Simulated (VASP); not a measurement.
# EuO (Fm-3m) in VASP: single point with PBE

Aim: the single point of EuO with PBE.

All numbers are computed with VASP 6.6.1; they aren't measurements. Logs are shortened: lines on timing, memory, paths and dates and some standing lists are left out, and cuts for length are marked.

## 1. The cell of the first run

Symmetry: Fm-3m, No. 225, cubic system. The conventional cell has a = 5.140 Å, b = 5.140 Å, c = 5.140 Å, α = 90.00°, β = 90.00°, γ = 90.00°. Within 3.4 Å of Eu (site symmetry m-3m) lie 6 O at 2.57 Å. Within 3.4 Å of O (site symmetry m-3m) lie 6 Eu at 2.57 Å.

## 2. Single point, PBE, collinear spin, ferromagnetic start

File INCAR:

```
SYSTEM = EuO
PREC     = Accurate       ! precision mode
ENCUT    = 600            ! plane-wave cutoff, eV
EDIFF    = 1E-6           ! SCF threshold, eV
ISMEAR   = -1             ! smearing method
SIGMA    = 0.05           ! smearing width, eV
LREAL    = .False.        ! projectors in reciprocal space
LASPH    = .True.         ! aspherical terms in the spheres
NELM     = 200            ! most SCF steps
ALGO     = Normal         ! electronic algorithm
ISIF     = 2              ! what is computed and relaxed
LWAVE    = .False.        ! write WAVECAR
LCHARG   = .False.        ! write CHGCAR
ISPIN    = 2              ! spin polarisation
MAGMOM   = 7 0            ! initial moments
LORBIT   = 11             ! projections on sites
LMAXMIX  = 6              ! l up to which the mixer works
GGA      = PE             ! functional
NBANDS   = 22             ! bands
GGA_COMPAT= .False.
```

File KPOINTS:

```
regular mesh
0
Gamma
  4 4 4
  0 0 0
```

File POSCAR:

```
EuO
1.0
    0.0000000000      2.5700000000      2.5700000000
    2.5700000000      0.0000000000      2.5700000000
    2.5700000000      2.5700000000      0.0000000000
Eu O
1 1
Direct
    0.0000000000      0.0000000000      0.0000000000
    0.5000000000      0.5000000000      0.5000000000
```

Potentials or basis: VASP PAW PBE potentials, release 64 (Eu, O).

Command:

```
cat potpaw_PBE.64/Eu/POTCAR potpaw_PBE.64/O/POTCAR > POTCAR
mpirun -np 1 vasp_std > vasp.out
```

OUTCAR:

```text
SYSTEM = EuO
   PREC = Accurate
   ENCUT = 600
   EDIFF = 1E-6
   ISMEAR = -1
   LREAL = .False.
   LASPH = .True.
   NELM = 200
   ISIF = 2
   ISPIN = 2
   LORBIT = 11
   GGA = PE

 ion  position               nearest neighbor table
   1  0.000  0.000  0.000-   2 2.57   2 2.57   2 2.57   2 2.57   2 2.57   2 2.57
   2  0.500  0.500  0.500-   1 2.57   1 2.57   1 2.57   1 2.57   1 2.57   1 2.57

  LATTYP: Found a face centered cubic cell.
 ALAT       =     5.1400000000

  Lattice vectors:

 A1 = (   0.0000000000,   2.5700000000,   2.5700000000)
 A2 = (   2.5700000000,   0.0000000000,   2.5700000000)
 A3 = (   2.5700000000,   2.5700000000,   0.0000000000)

Analysis of symmetry for initial positions (statically):
=====================================================================
 Subroutine PRICEL returns:
 Original cell was already a primitive cell.

 Routine SETGRP: Setting up the symmetry group for a
 face centered cubic supercell.

 Subroutine GETGRP returns: Found 48 space group operations
 (whereof 48 operations were pure point group operations)
 out of a pool of 48 trial point group operations.

The static configuration has the point symmetry O_h .

Analysis of symmetry for dynamics (positions and initial velocities):
=====================================================================
 Subroutine PRICEL returns:
 Original cell was already a primitive cell.

 Routine SETGRP: Setting up the symmetry group for a
 face centered cubic supercell.

 Subroutine GETGRP returns: Found 48 space group operations
 (whereof 48 operations were pure point group operations)
 out of a pool of 48 trial point group operations.

The dynamic configuration has the point symmetry O_h .

Analysis of structural, dynamic, and magnetic symmetry:
=====================================================================
 Subroutine PRICEL returns:
 Original cell was already a primitive cell.

 Routine SETGRP: Setting up the symmetry group for a
 face centered cubic supercell.

 Subroutine GETGRP returns: Found 48 space group operations
 (whereof 48 operations were pure point group operations)
 out of a pool of 48 trial point group operations.

The overall configuration has the point symmetry O_h .

 Subroutine INISYM returns: Found 48 space group operations
 (whereof 48 operations are pure point group operations),
 and found     1 'primitive' translations

----------------------------------------------------------------------------------------

                                     Primitive cell

  volume of cell :      33.9492

  direct lattice vectors                    reciprocal lattice vectors
     0.000000000  2.570000000  2.570000000    -0.194552529  0.194552529  0.194552529
     2.570000000  0.000000000  2.570000000     0.194552529 -0.194552529  0.194552529
     2.570000000  2.570000000  0.000000000     0.194552529  0.194552529 -0.194552529

  length of vectors
     3.634528855  3.634528855  3.634528855     0.336974865  0.336974865  0.336974865

  position of ions in fractional coordinates (direct lattice)
     0.000000000  0.000000000  0.000000000
     0.500000000  0.500000000  0.500000000

  ion indices of the primitive-cell ions
   primitive index   ion index
                 1           1
                 2           2

----------------------------------------------------------------------------------------

 KPOINTS: regular mesh

Automatic generation of k-mesh.
 Grid dimensions read from file:
 generate k-points for:    4    4    4

 Generating k-lattice:

  Cartesian coordinates                     Fractional coordinates (reciprocal lattice)
    -0.048638132  0.048638132  0.048638132     0.250000000  0.000000000  0.000000000
     0.048638132 -0.048638132  0.048638132     0.000000000  0.250000000  0.000000000
     0.048638132  0.048638132 -0.048638132     0.000000000  0.000000000  0.250000000

  Length of vectors
     0.084243716  0.084243716  0.084243716

  Shift w.r.t. Gamma in fractional coordinates (k-lattice)
     0.000000000  0.000000000  0.000000000

 Subroutine IBZKPT returns following result:
 ===========================================

 Found      8 irreducible k-points:

 Following reciprocal coordinates:
            Coordinates               Weight
  0.000000  0.000000  0.000000      1.000000
  0.250000  0.000000  0.000000      8.000000
  0.500000  0.000000  0.000000      4.000000
  0.250000  0.250000  0.000000      6.000000
  0.500000  0.250000  0.000000     24.000000
 -0.250000  0.250000  0.000000     12.000000
  0.500000  0.500000  0.000000      3.000000
 -0.250000  0.500000  0.250000      6.000000
   k-points           NKPTS =      8   k-points in BZ     NKDIM =      8   number of bands    NBANDS=     22
   number of dos      NEDOS =    301   number of ions     NIONS =      2
   total plane-waves  NPLWV =  27000
   dimension x,y,z NGX =    30 NGY =   30 NGZ =   30
   dimension x,y,z NGXF=    60 NGYF=   60 NGZF=   60
   ions per type =               1   1
   NGX,Y,Z   is equivalent  to a cutoff of  13.72, 13.72, 13.72 a.u.
   NGXF,Y,Z  is equivalent  to a cutoff of  27.44, 27.44, 27.44 a.u.
 SYSTEM =  EuO
   PREC   = accura    normal or accurate (medium, high low for compatibility)
   ISTART =      0    job   : 0-new  1-cont  2-samecut
   ICHARG =      2    charge: 1-file 2-atom 10-const
   ISPIN  =      2    spin polarized calculation?
   LNONCOLLINEAR =      F non collinear calculations
   LSORBIT =      F    spin-orbit coupling
   LASPH  =      T    aspherical Exc in radial PAW
   ENCUT  =  600.0 eV  44.10 Ry    6.64 a.u.   7.26  7.26  7.26*2*pi/ulx,y,z
   NELM   =    200;   NELMIN=  2; NELMDL= -5     # of ELM steps
   EDIFF  = 0.1E-05   stopping-criterion for ELM
   LREAL  =      F    real-space projection
   EDIFFG = 0.1E-04   stopping-criterion for IOM
   NSW    =      0    number of steps for IOM
   IBRION =     -1    ionic relax: 0-MD 1-quasi-New 2-CG
   NFREE  =      0    steps in history (QN), initial steepest desc. (CG)
   ISIF   =      2    stress and relaxation
   ISYM   =      2    0-nonsym 1-usesym 2-fastsym
   POTIM  = 0.5000    time-step for ionic-motion
   TEBEG  =    0.0;   TEEND  =   0.0 temperature during run
   PSTRESS=    0.0 pullay stress
   NELECT =      23.0000    total number of electrons
   NUPDOWN=      -1.0000    fix difference up-down
   EMIN   =  10.00;   EMAX   =-10.00  energy-range for DOS
   EFERMI =   0.00;   METHOD = LEGACY
   ISMEAR =    -1;   SIGMA  =   0.05  broadening in eV -4-tet -1-fermi 0-gaus
   EFERMI_NEDOS =   21; number of points for ismear=-14 and -15
   IALGO  =     38    algorithm
   IMIX   =      4    mixing-type and parameters
     AMIX     =   0.40;   BMIX     =  1.00
     AMIX_MAG =   1.60;   BMIX_MAG =  1.00
  volume/ion in A,a.u.               =      16.97       114.55
  Fermi-wavevector in a.u.,A,eV,Ry     =   1.437830  2.717105 28.128089  2.067356
  Thomas-Fermi vector in A             =   2.556865
   LORBIT       =     11    0 simple, 1 ext, 2 COOP (PROOUT), +10 PAW based schemes
   GGA     = PE    functional components
   LHFCALC =     F    Hartree Fock is set to
   AEXX    =    0.0000 exact exchange contribution
   IVDW    =     0    specifies the selected vdW correction
   LEPSILON=     F    determine dielectric tensor
   LRPA    =     F    only Hartree local field effects (RPA)
 spin polarized calculation
  energy-cutoff  :      600.00
  volume of cell :       33.95
 maximum number of plane-waves:      1158
 NGX is ok and might be reduce to    30

 number of electron      23.0000000 magnetization       6.9069857

 Free energy of the ion-electron system (eV)
  ---------------------------------------------------
  ext. energy  EPLUGINS =         0.00000000
  ---------------------------------------------------
  free energy    TOTEN  =       -22.03642500 eV

  energy without entropy =      -22.02210767  energy(sigma->0) =      -22.02926633

 E-fermi :   4.6844     XC(G=0): -10.8860

 val. band max:        4.6213001620   @ k =   0.2500   0.2500   0.0000
 cond. band min:       4.7211088120   @ k =   0.0000   0.0000   0.0000
 fundamental gap:      0.0998086500
 Fermi energy:         4.6843673049

 spin component 1

 k-point     1 :       0.0000    0.0000    0.0000
  band No.  band energies     occupation
      1     -36.8399      1.00000
      2     -15.2280      1.00000
      3     -15.2280      1.00000
      4     -15.2280      1.00000
      5     -14.0299      1.00000
      6       0.8353      1.00000
[... 14 lines left out ...]
     21       8.5687      0.00000
     22      13.8195      0.00000
[... 151 lines left out ...]
 k-point     8 :      -0.2500    0.5000    0.2500
  band No.  band energies     occupation
      1     -36.7177      1.00000
      2     -16.0040      1.00000
      3     -15.8513      1.00000
      4     -15.8513      1.00000
      5     -13.2943      1.00000
      6      -0.2218      1.00000
[... 14 lines left out ...]
     21      13.3451      0.00000
     22      15.5664      0.00000
 Fermi energy:         4.6843673049

 spin component 2

 k-point     1 :       0.0000    0.0000    0.0000
  band No.  band energies     occupation
      1     -33.8047      1.00000
      2     -14.1026      1.00000
      3     -12.9529      1.00000
      4     -12.9529      1.00000
      5     -12.9529      1.00000
      6       0.9148      1.00000
[... 14 lines left out ...]
     21       9.6616      0.00000
     22      15.6074      0.00000
[... 152 lines left out ...]
  band No.  band energies     occupation
      1     -33.6467      1.00000
      2     -14.8309      1.00000
      3     -13.7164      1.00000
      4     -13.7164      1.00000
      5     -12.3472      1.00000
      6      -0.1451      1.00000
[... 14 lines left out ...]
     21      14.5024      0.00000
     22      16.8916      0.00000

------------------------ aborting loop because EDIFF is reached ----------------------------------------

  FORCE on cell =-STRESS in cart. coord.  units (eV):
  Direction    XX          YY          ZZ          XY          YZ          ZX
  --------------------------------------------------------------------------------------
  -------------------------------------------------------------------------------------
  Total       -0.9324311     -0.9324311     -0.9324311     -0.0000000     -0.0000000      0.0000000
  in kB      -44.0045904    -44.0045904    -44.0045904     -0.0000000     -0.0000000      0.0000000
  external PRESSURE =     -44.0045904 kB  Pullay stress =       0.0000000 kB

 VOLUME and BASIS-vectors are now :
 -----------------------------------------------------------------------------
  energy-cutoff  :      600.00
  volume of cell :       33.95
      direct lattice vectors                 reciprocal lattice vectors
     0.000000000  2.570000000  2.570000000    -0.194552529  0.194552529  0.194552529
     2.570000000  0.000000000  2.570000000     0.194552529 -0.194552529  0.194552529
     2.570000000  2.570000000  0.000000000     0.194552529  0.194552529 -0.194552529

 POSITION                                       TOTAL-FORCE (eV/Angst)
 -----------------------------------------------------------------------------------
      0.00000      0.00000      0.00000         0.000000      0.000000      0.000000
      2.57000      2.57000      2.57000        -0.000000     -0.000000     -0.000000
 -----------------------------------------------------------------------------------
    total drift:                                0.000000      0.000000      0.000000

  FREE ENERGIE OF THE ION-ELECTRON SYSTEM (eV)
  ---------------------------------------------------
  free  energy   TOTEN  =       -22.0364249952 eV

  energy  without entropy=      -22.0221076699  energy(sigma->0) =      -22.02926633

 total charge

# of ion       s       p       d       f       tot
--------------------------------------------------
    1        2.033   5.763   0.390   6.607  14.793
    2        1.552   3.392   0.000   0.000   4.945
--------------------------------------------------
tot          3.585   9.155   0.390   6.607  19.737

 magnetization (x)

# of ion       s       p       d       f       tot
--------------------------------------------------
    1       -0.010  -0.107   0.117   6.555   6.555
    2       -0.002  -0.086   0.000   0.000  -0.088
--------------------------------------------------
tot         -0.013  -0.193   0.117   6.555   6.467
```

Run time: 24 s. Hardware: 1 thread of AMD EPYC 7R13 (Zen 3), shared host; peak memory 0.17 GiB.

What came out:

* Free energy: -22.0364 eV
* Pressure: -4.4 GPa
* Net moment: 6.91 μB per cell
* Site moments: Eu +6.55; O -0.09 μB
* Valence electrons inside the program's atomic spheres: Eu 14.79; O 4.95

Levels at points of the mesh, in eV from the Fermi level:
Spin up:
| k point | band 12 | band 13 | band 14 | band 15 | band 16 | band 17 | band 18 | band 19 |
| --- | --- | --- | --- | --- | --- | --- | --- | --- |
| (0.00, 0.00, 0.00) | -0.28 | -0.28 | 0.04 | 0.04 | 0.04 | 1.66 | 1.66 | 1.66 |
| (0.50, 0.00, 0.00) | -0.30 | -0.30 | -0.29 | -0.27 | 2.27 | 4.38 | 4.38 | 4.78 |
| (0.50, 0.50, 0.00) | -0.39 | -0.39 | -0.31 | -0.07 | -0.07 | 3.43 | 5.74 | 6.60 |
Spin down:
| k point | band 5 | band 6 | band 7 | band 8 | band 9 | band 10 | band 11 | band 12 |
| --- | --- | --- | --- | --- | --- | --- | --- | --- |
| (0.00, 0.00, 0.00) | -17.64 | -3.77 | -3.77 | -3.77 | 0.64 | 2.71 | 2.71 | 2.71 |
| (0.50, 0.00, 0.00) | -16.40 | -5.77 | -4.83 | -4.83 | 3.03 | 3.64 | 4.12 | 4.12 |
| (0.50, 0.50, 0.00) | -18.06 | -3.82 | -3.72 | -3.72 | -0.27 | 4.13 | 4.24 | 4.36 |

Caveat: the k points lie up to 0.53 Å⁻¹ apart; spin-orbit coupling is left out, which moves the levels of the heavy elements; a cell with one magnetic atom can't hold antiferromagnetic order, which such compounds often take; semilocal functionals describe open f shells poorly, which spoils levels, moments and volumes. The state reached can hang on the start; a lower one may exist.
